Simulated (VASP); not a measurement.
The system is MnO2.

```
Mn O
1.0
     2.52460   -1.45760   -0.00040
     2.52460    1.45760   -0.00040
    -1.66533    0.00000    4.64320
Mn O
1 2
Direct
  0.00000 0.00000 0.00000
  0.73597 0.73597 0.21012
  0.26403 0.26403 0.78988
```

Base run:

| Quantity | Value |
| --- | --- |
| Program | VASP 6.6.1 |
| Functional | PBE |
| Dispersion | D3(BJ) |
| Potentials or basis | VASP PAW PBE potentials, release 64 (Mn_pv, O) |
| Cutoff | 520 eV |
| k mesh | 8 × 8 × 4 |
| Occupations | gaussian, width 0.1 eV |
| Spin | collinear spin, ferromagnetic start |
| Starting moments | [4.0, 0.0, 0.0] μB |

Its results: band gap on the k mesh 1.04 eV, indirect (least direct gap 1.15 eV); pressure -8.0 GPa; net moment 3.00 μB per cell; site moments Mn +2.90; O +0.01 μB; largest force 0.636 eV/Å.

Q: The run is repeated on the same cell with these changes: potentials or basis from VASP PAW PBE potentials, release 64 (Mn_pv, O) to VASP PAW PBE potentials, release 64 (Mn_sv, O); cutoff from 520 eV to 600 eV; valence electrons from 25 to 27. What comes out?

A: Band gap on the k mesh 1.07 eV, indirect (least direct gap 1.18 eV); pressure -10.0 GPa; net moment 3.00 μB per cell; site moments Mn +2.78; O +0.01 μB; largest force 0.725 eV/Å.

Caveats: a cell with one magnetic atom can't hold antiferromagnetic order, which such compounds often take.

A k mesh can miss the band edges.

Of two timed runs behind this (PBE+D3(BJ) single point; inputs of 3 atoms), the shorter took 1.7 min of wall time and the longer 2.3 min, on one MPI rank of Intel Xeon Platinum 8259CL (Skylake/Cascade Lake) or Intel Xeon Platinum 8375C (Ice Lake). Launch command: `mpirun -np 1 vasp_std > vasp.out`. The hosts were shared with other jobs.
